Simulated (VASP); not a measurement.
Wanted: the native input for a VASP 6.6.1 run.

- Task: single point
- Functional: PBEsol
- Potentials or basis: VASP PAW PBE potentials, release 64 (Lu, H)
- Cutoff: 600 eV
- k mesh: 11 × 11 × 11
- Occupations: fermi-dirac, width 0.1 eV
- Spin: no spin polarisation
- Dipole correction: no
- Further INCAR settings: ALGO = Normal; EDIFF = 1e-06; NBANDS = 20

The structure of LuH2 lies in POSCAR:

```
LuH2
1.0
    0.0000000000      2.4407981900      2.4407981900
    2.4407981900      0.0000000000      2.4407981900
    2.4407981900      2.4407981900      0.0000000000
Lu H
1 2
Direct
    0.0000000000      0.0000000000      0.0000000000
    0.2500000000      0.2500000000      0.2500000000
    0.7500000000      0.7500000000      0.7500000000
```

One way to write it, as run:

INCAR

```
ALGO     = Normal         # electronic algorithm
EDIFF    = 1E-6           # SCF threshold, eV
ENCUT    = 600            # plane-wave cutoff, eV
GGA      = PS             # functional
GGA_COMPAT= False        
ISIF     = 2              # what is computed and relaxed
ISMEAR   = -1             # smearing method
LASPH    = True           # aspherical terms in the spheres
LCHARG   = False          # write CHGCAR
LREAL    = False          # projectors in reciprocal space
LWAVE    = False          # write WAVECAR
NBANDS   = 20             # bands
NELM     = 120            # most SCF steps
PREC     = Accurate       # precision mode
SIGMA    = 0.1            # smearing width, eV
```

KPOINTS

```
k-points
0
Gamma
  11 11 11
```

Potentials or basis: VASP PAW PBE potentials, release 64 (Lu, H).

Run with:

```bash
$ cat potpaw_PBE.64/Lu/POTCAR potpaw_PBE.64/H/POTCAR > POTCAR
$ mpirun -np 1 vasp_std > vasp.out
```

It gave:

The pressure is 5.6 GPa and the band gap on the k mesh is zero (an odd number of electrons rules out a gap without spin polarisation).

Caveat: the cell stands under pressure; the PAW data sets were made with another functional, which shifts forces and pressure a little; spin-orbit coupling is left out, which moves the levels of the heavy elements; an odd number of electrons without spin polarisation forces a metal; a magnetic or distorted state may lie lower.

Run time: 78 s on 1 thread of Intel Xeon 8259CL, on a shared host, peak memory 0.2 GiB.
